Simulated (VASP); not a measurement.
Input of a VASP 6.6.1 run:

Contents of INCAR:

```
PREC = Accurate ; ENCUT = 520
EDIFF = 1E-6 ; ISMEAR = 0
SIGMA = 0.05 ; LREAL = False
LASPH = True ; NELM = 150
ALGO = Normal ; ISIF = 2
LWAVE = False ; LCHARG = False
ISPIN = 2 ; MAGMOM = 7 -7 0 0 0 0
LORBIT = 11 ; LMAXMIX = 6
LDAU = True ; LDAUTYPE = 2
LDAUL = 3 -1 ; LDAUU = 4 0
LDAUJ = 0 0 ; LDAUPRINT = 1
GGA = PE ; NBANDS = 39
```

File KPOINTS:

```
regular mesh
0
Gamma
  4 4 4
```

Contents of POSCAR:

```
CmC2
1.0
    0.0000000000      3.7863020601      0.0000000000
    3.7863020601      0.0000000000      0.0000000000
    3.7863020601      3.7863020601     -6.3574902125
Cm C
2 4
Direct
    1.0000000000      1.0000000000      0.0000000000
    1.0000000000      1.0000000000      0.5000000000
    0.3975709332      0.3975709332      0.6024290668
    0.6024290668      0.6024290668      0.3975709332
    0.3975709332      0.3975709332      0.1024290668
    0.6024290668      0.6024290668      0.8975709332
```

Potentials or basis: VASP PAW PBE potentials, release 64 (Cm, C).

Command:

```bash
$ cat potpaw_PBE.64/Cm/POTCAR potpaw_PBE.64/C/POTCAR > POTCAR
$ mpirun -np 1 vasp_std > vasp.out
```

(1) Estimate the site moments.

(2) Estimate the band gap on the k mesh.

(3) What does it give for the largest force?

Results:

(1) Cm +6.90, -6.90; C -0.00, +0.00 (each value once) μB.

(2) zero (filled and empty bands overlap).

(3) 0.131 eV/Å.

Caveat: the k points lie up to 0.41 Å⁻¹ apart, too coarse for converged energies and pressures of a metal; the magnetic or orbital state may not be the lowest; spin-orbit coupling is left out, which moves the levels of the heavy elements; the U is typed as a test and isn't derived for this compound.

The PBE+U single point behind this (6 atoms in its input) took 3 min (wall time) on one MPI rank of Intel Xeon Platinum 8259CL (Skylake/Cascade Lake). The host was shared with other jobs, which can slow a run.
